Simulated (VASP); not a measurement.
# Al3GaN4 (P3m1) in VASP: notebook, part 2 of 2

VASP 6.6.1. Earlier steps stand in the parts before.

### Step 4. Single point, PBE

This run uses another cell than the first one, of 10.92 Å³/atom.

The input, INCAR:

```
SYSTEM = Al3GaN4
ALGO = Normal
EDIFF = 1E-6
ENCUT = 600
GGA = PE
GGA_COMPAT = .False.
ISIF = 2
ISMEAR = -1
LASPH = .True.
LCHARG = .False.
LREAL = .False.
LWAVE = .False.
NBANDS = 31
NELM = 120
PREC = Accurate
SIGMA = 0.02
```

The input, KPOINTS:

```
k-points
0
Gamma
  12 12 4
  0 0 0
```

The input, POSCAR:

```
Al3GaN4
1.0
    3.1512717124      0.0000000000      0.0000000000
   -1.5756358562      2.7290813572      0.0000000000
    0.0000000000      0.0000000000     10.1620846906
Al Ga N
3 1 4
Direct
    0.3333333333      0.6666666667      0.0022200239
    0.3333333333      0.6666666667      0.4947570415
    0.6666666667      0.3333333333      0.2486732827
    0.6666666667      0.3333333333      0.7494218294
    0.3333333333      0.6666666667      0.1903978154
    0.3333333333      0.6666666667      0.6828410966
    0.6666666667      0.3333333333      0.4367296304
    0.6666666667      0.3333333333      0.9449592801
```

Potentials or basis: VASP PAW PBE potentials, release 64 (Al, Ga_d, N).

Launch:

```console
cat potpaw_PBE.64/Al/POTCAR potpaw_PBE.64/Ga_d/POTCAR potpaw_PBE.64/N/POTCAR > POTCAR
mpirun -np 1 vasp_std > vasp.out
```

OUTCAR:

```text
SYSTEM = Al3GaN4
   EDIFF = 1E-6
   ENCUT = 600
   GGA = PE
   ISIF = 2
   ISMEAR = -1
   LASPH = .True.
   LREAL = .False.
   NELM = 120
   PREC = Accurate

 ion  position               nearest neighbor table
   1  0.333  0.667  0.002-   8 1.91   8 1.91   8 1.91   5 1.91   3 3.10   3 3.10   3 3.10
   2  0.333  0.667  0.495-   6 1.91   7 1.91   7 1.91   7 1.91   3 3.09   3 3.09   3 3.09
   3  0.667  0.333  0.249-   7 1.91   5 1.91   5 1.91   5 1.91   2 3.09   2 3.09   2 3.09   1 3.10
                             1 3.10   1 3.10
   4  0.667  0.333  0.749-   6 1.94   6 1.94   6 1.94   8 1.99
   5  0.333  0.667  0.190-   1 1.91   3 1.91   3 1.91   3 1.91
   6  0.333  0.667  0.683-   2 1.91   4 1.94   4 1.94   4 1.94
   7  0.667  0.333  0.437-   3 1.91   2 1.91   2 1.91   2 1.91
   8  0.667  0.333  0.945-   1 1.91   1 1.91   1 1.91   4 1.99

  LATTYP: Found a hexagonal cell.
 ALAT       =     3.1512717124
 C/A-ratio  =     3.2247567389

  Lattice vectors:

 A1 = (   3.1512717124,   0.0000000000,   0.0000000000)
 A2 = (  -1.5756358562,   2.7290813572,   0.0000000000)
 A3 = (   0.0000000000,   0.0000000000,  10.1620846906)

Analysis of symmetry for initial positions (statically):
=====================================================================
 Subroutine PRICEL returns:
 Original cell was already a primitive cell.

 Routine SETGRP: Setting up the symmetry group for a
 hexagonal supercell.

 Subroutine GETGRP returns: Found  6 space group operations
 (whereof  6 operations were pure point group operations)
 out of a pool of 24 trial point group operations.

The static configuration has the point symmetry C_3v.

Analysis of symmetry for dynamics (positions and initial velocities):
=====================================================================
 Subroutine PRICEL returns:
 Original cell was already a primitive cell.
[... 142 lines left out ...]
  Fermi-wavevector in a.u.,A,eV,Ry     =   1.282319  2.423232 22.372645  1.644343
  Thomas-Fermi vector in A             =   2.414638
   LORBIT       =      0    0 simple, 1 ext, 2 COOP (PROOUT), +10 PAW based schemes
   GGA     = PE    functional components
   LHFCALC =     F    Hartree Fock is set to
   AEXX    =    0.0000 exact exchange contribution
   IVDW    =     0    specifies the selected vdW correction
   LEPSILON=     F    determine dielectric tensor
   LRPA    =     F    only Hartree local field effects (RPA)
 non-spin polarized calculation
  energy-cutoff  :      600.00
  volume of cell :       87.39
 maximum number of plane-waves:      2932
 NGX is ok and might be reduce to    28
   NGX = 13   NGY = 13   NGZ = 41

 number of electron      41.9999999 magnetization

 Free energy of the ion-electron system (eV)
  ---------------------------------------------------
  ext. energy  EPLUGINS =         0.00000000
  ---------------------------------------------------
  free energy    TOTEN  =       -56.78741135 eV

  energy without entropy =      -56.78741135  energy(sigma->0) =      -56.78741135

 E-fermi :   6.2674     XC(G=0): -11.0149

 val. band max:        5.8596263533   @ k =   0.0000   0.0000   0.0000
 cond. band min:       9.0342594074   @ k =   0.0000   0.0000   0.0000
 fundamental gap:      3.1746330541
 Fermi energy:         6.2674344380

 k-point     1 :       0.0000    0.0000    0.0000
  band No.  band energies     occupation
      1      -9.5664      2.00000
      2      -8.9718      2.00000
      3      -8.6300      2.00000
      4      -7.8576      2.00000
      5      -7.2338      2.00000
      6      -7.2338      2.00000
[... 805 lines left out ...]
     30      16.2983      0.00000
     31      17.1924      0.00000

 [... further k-points ...]

------------------------ aborting loop because EDIFF is reached ----------------------------------------

  FORCE on cell =-STRESS in cart. coord.  units (eV):
  Direction    XX          YY          ZZ          XY          YZ          ZX
  --------------------------------------------------------------------------------------
  -------------------------------------------------------------------------------------
  Total       -0.1966518     -0.1966518     -0.1482964     -0.0000000      0.0000000     -0.0000000
  in kB       -3.6051505     -3.6051505     -2.7186673     -0.0000000      0.0000000     -0.0000000
  external PRESSURE =      -3.3096561 kB  Pullay stress =       0.0000000 kB

 VOLUME and BASIS-vectors are now :
 -----------------------------------------------------------------------------
  energy-cutoff  :      600.00
  volume of cell :       87.39
      direct lattice vectors                 reciprocal lattice vectors
     3.151271712  0.000000000  0.000000000     0.317332205  0.183211834  0.000000000
    -1.575635856  2.729081357  0.000000000     0.000000000  0.366423668  0.000000000
     0.000000000  0.000000000 10.162084691     0.000000000  0.000000000  0.098405006

 POSITION                                       TOTAL-FORCE (eV/Angst)
 -----------------------------------------------------------------------------------
     -0.00000      1.81939      0.02256         0.000000     -0.000000      0.001493
     -0.00000      1.81939      5.02776         0.000000     -0.000000      0.001159
      1.57564      0.90969      2.52704         0.000000     -0.000000      0.003131
      1.57564      0.90969      7.61569        -0.000000      0.000000     -0.007836
     -0.00000      1.81939      1.93484         0.000000     -0.000000     -0.003478
     -0.00000      1.81939      6.93909         0.000000     -0.000000     -0.013203
      1.57564      0.90969      4.43808         0.000000     -0.000000     -0.001507
      1.57564      0.90969      9.60276        -0.000000     -0.000000      0.020242
 -----------------------------------------------------------------------------------
    total drift:                                0.000000     -0.000000     -0.000330

  FREE ENERGIE OF THE ION-ELECTRON SYSTEM (eV)
  ---------------------------------------------------
  free  energy   TOTEN  =       -56.7874113521 eV

  energy  without entropy=      -56.7874113521  energy(sigma->0) =      -56.78741135
```

OSZICAR:

```text
N       E                     dE             d eps       ncg     rms          rms(c)
DAV:   1     0.359102369770E+03    0.35910E+03   -0.20732E+04  4679   0.185E+03
DAV:   2    -0.128687393478E+02   -0.37197E+03   -0.34390E+03  4982   0.513E+02
DAV:   3    -0.635805015063E+02   -0.50712E+02   -0.49996E+02  4881   0.144E+02
DAV:   4    -0.658189010269E+02   -0.22384E+01   -0.22293E+01  5813   0.340E+01
DAV:   5    -0.658656260768E+02   -0.46725E-01   -0.46713E-01  5121   0.462E+00    0.166E+01
DAV:   6    -0.566452830990E+02    0.92203E+01   -0.29459E+01  6158   0.478E+01    0.533E+00
DAV:   7    -0.568210642775E+02   -0.17578E+00   -0.28069E+00  5163   0.107E+01    0.407E+00
DAV:   8    -0.568080745337E+02    0.12990E-01   -0.33477E-01  5831   0.591E+00    0.865E-01
DAV:   9    -0.567864638971E+02    0.21611E-01   -0.93668E-02  6694   0.407E+00    0.429E-01
DAV:  10    -0.567868070840E+02   -0.34319E-03   -0.10113E-02  5287   0.645E-01    0.217E-01
DAV:  11    -0.567873961259E+02   -0.58904E-03   -0.98241E-04  5445   0.230E-01    0.919E-02
DAV:  12    -0.567874018720E+02   -0.57462E-05   -0.24612E-04  5863   0.115E-01    0.256E-02
DAV:  13    -0.567874115371E+02   -0.96650E-05   -0.30653E-05  6116   0.360E-02    0.151E-02
DAV:  14    -0.567874113521E+02    0.18498E-06   -0.31154E-06  5579   0.135E-02
   1 F= -.56787411E+02 E0= -.56787411E+02  d E =-.143783E-10
```

Run time: 4.4 min. Hardware: 1 thread of Oxide Virtual Turin-like, shared host; peak memory 0.34 GiB.

Results:

```yaml
Free_energy: -56.7874 eV
Pressure: -0.3 GPa
Largest_force: 0.020 eV/Å
Band_gap_on_the_k_mesh: 3.17 eV
```

Forces on the atoms (eV/Å):
```
Al   0.000  0.000  0.001
Al   0.000  0.000  0.001
Al   0.000  0.000  0.003
Ga   0.000  0.000 -0.008
N    0.000  0.000 -0.003
N    0.000  0.000 -0.013
N    0.000  0.000 -0.002
N    0.000  0.000  0.020
```

Stress tensor (GPa, compression positive):
```
-0.36  0.00  0.00
 0.00 -0.36  0.00
 0.00  0.00 -0.27
```

Levels at points of the mesh, in eV from the valence-band top:
```
           k point  band 17  band 18  band 19  band 20  band 21  band 22  band 23  band 24  band 25  band 26
(0.00, 0.00, 0.00)    -0.66    -0.66    -0.17     0.00     0.00     3.17     5.24     5.76     6.03     9.12
(0.50, 0.00, 0.00)    -1.74    -1.74    -1.64    -1.49    -0.88     4.67     4.96     5.36     5.75     6.98
(0.00, 0.00, 0.50)    -0.93    -0.60    -0.60    -0.01    -0.01     3.90     4.54     5.74     6.14     9.17
(0.50, 0.00, 0.50)    -2.11    -1.54    -1.38    -1.21    -1.08     4.41     4.86     5.46     5.65     7.70
```

A k mesh can miss the band edges.

### Step 5. Single point, r2SCAN

The input, POSCAR:

```
Al3GaN4
1.0
    3.1250569328      0.0000000000      0.0000000000
   -1.5625284664      2.7063786921      0.0000000000
    0.0000000000      0.0000000000     10.0734021820
Al Ga N
3 1 4
Direct
    0.3333333333      0.6666666667      0.0018689427
    0.3333333333      0.6666666667      0.4950864080
    0.6666666667      0.3333333333      0.2486614902
    0.6666666667      0.3333333333      0.7494173187
    0.3333333333      0.6666666667      0.1902260298
    0.3333333333      0.6666666667      0.6833152002
    0.6666666667      0.3333333333      0.4369173732
    0.6666666667      0.3333333333      0.9445072372
```

The input, INCAR.step1:

```
SYSTEM = Al3GaN4
PREC     = Accurate       ! precision mode
ENCUT    = 660            ! plane-wave cutoff, eV
ISMEAR   = 0              ! smearing method
SIGMA    = 0.01           ! smearing width, eV
LREAL    = .FALSE.        ! projectors in reciprocal space
LASPH    = .TRUE.         ! aspherical terms in the spheres
NELM     = 120            ! most SCF steps
NBANDS   = 31             ! bands
GGA      = PE             ! functional
ALGO     = Normal         ! electronic algorithm
EDIFF    = 1E-5           ! SCF threshold, eV
LWAVE    = .TRUE.         ! write WAVECAR
LCHARG   = .FALSE.        ! write CHGCAR
GGA_COMPAT= .FALSE.
```

The input, INCAR.step2:

```
SYSTEM = Al3GaN4
PREC     = Accurate       ! precision mode
ENCUT    = 660            ! plane-wave cutoff, eV
EDIFF    = 1E-6           ! SCF threshold, eV
ISMEAR   = 0              ! smearing method
SIGMA    = 0.01           ! smearing width, eV
LREAL    = .FALSE.        ! projectors in reciprocal space
LASPH    = .TRUE.         ! aspherical terms in the spheres
NELM     = 120            ! most SCF steps
ALGO     = Normal         ! electronic algorithm
ISIF     = 2              ! what is computed and relaxed
LWAVE    = .FALSE.        ! write WAVECAR
LCHARG   = .FALSE.        ! write CHGCAR
METAGGA  = R2SCAN         ! meta-GGA
LMIXTAU  = .TRUE.       
NBANDS   = 31             ! bands
ISTART   = 1            
GGA_COMPAT= .FALSE.
```

The input, KPOINTS:

```
regular mesh
0
G
  12 12 4
  0 0 0
```

Launch:

```console
cat potpaw_PBE.64/Al/POTCAR potpaw_PBE.64/Ga_d/POTCAR potpaw_PBE.64/N/POTCAR > POTCAR
cp INCAR.step1 INCAR
mpirun -np 1 vasp_std > vasp.out
cp INCAR.step2 INCAR
mpirun -np 1 vasp_std > vasp.out
```

It took 23 min on 1 thread of Oxide Virtual Turin-like, shared host; peak memory 0.39 GiB.

Results (log left out):

```
Free energy            : -79.5433 eV
Pressure               : 0.0 GPa
Largest force          : 0.082 eV/Å
Band gap on the k mesh : 3.91 eV
```

Forces in eV/Å, atoms in the order of the input:
```
Al   0.000  0.000  0.001
Al   0.000  0.000  0.001
Al   0.000  0.000  0.002
Ga   0.000  0.000  0.010
N    0.000  0.000 -0.004
N    0.000  0.000 -0.082
N    0.000  0.000 -0.001
N    0.000  0.000  0.072
```

Levels at points of the mesh, in eV from the valence-band top:
```csv
k point,band 17,band 18,band 19,band 20,band 21,band 22,band 23,band 24,band 25,band 26
"(0.00, 0.00, 0.00)",-0.74,-0.74,-0.21,0.00,0.00,3.91,6.05,6.64,6.98,10.13
"(0.50, 0.00, 0.00)",-1.87,-1.86,-1.75,-1.58,-0.95,5.35,5.63,6.04,6.39,7.88
"(0.00, 0.00, 0.50)",-1.02,-0.68,-0.68,-0.01,-0.01,4.60,5.35,6.62,7.11,10.17
"(0.50, 0.00, 0.50)",-2.25,-1.64,-1.45,-1.30,-1.15,5.05,5.51,6.18,6.33,8.60
```

Caveat: the PAW data sets were made with another functional, which shifts forces and pressure a little.

### Step 6. Overview

| level | cell | k mesh | cutoff (eV) | smearing | gap on the mesh (eV) | pressure (GPa) | largest force (eV/Å) |
| --- | --- | --- | --- | --- | --- | --- | --- |
| r2SCAN | a = 3.125, b = 3.125, c = 10.073 Å, angles 90.0, 90.0, 120.0°, 8 atoms, atomic positions A | 12 × 12 × 2 | 660 | fermi-dirac 0.02 eV | 3.91 | 0.0 | 0.08 |
| PBE | a = 3.125, b = 3.125, c = 10.073 Å, angles 90.0, 90.0, 120.0°, 8 atoms, atomic positions A | 12 × 12 × 4 | 600 | fermi-dirac 0.02 eV | 3.38 | 4.7 | 0.10 |
| PBE | a = 3.151, b = 3.151, c = 10.162 Å, angles 90.0, 90.0, 120.0°, 8 atoms, atomic positions B | 12 × 12 × 4 | 600 | fermi-dirac 0.02 eV | 3.17 | -0.3 | 0.02 |
| r2SCAN | a = 3.125, b = 3.125, c = 10.073 Å, angles 90.0, 90.0, 120.0°, 8 atoms, atomic positions A | 12 × 12 × 4 | 660 | gaussian 0.01 eV | 3.91 | 0.0 | 0.08 |

Alike in all rows: task single point; potentials or basis VASP PAW PBE potentials, release 64 (Al, Ga_d, N); no spin polarisation.

On the cell as given the gap runs from 3.38 eV (PBE) to 3.91 eV (r2SCAN); the meshes differ, which moves gaps too. The pressure there spans 0.0 GPa (r2SCAN) to 4.7 GPa (PBE); a positive pressure means that this level wants a larger cell, a negative one a smaller.

Caveats: the PAW data sets were made with another functional, which shifts forces and pressure a little (at least some runs); the cell stands under pressure (at least some runs).

Total energies depend on the potentials used, so only differences within one code and one set of settings carry meaning.
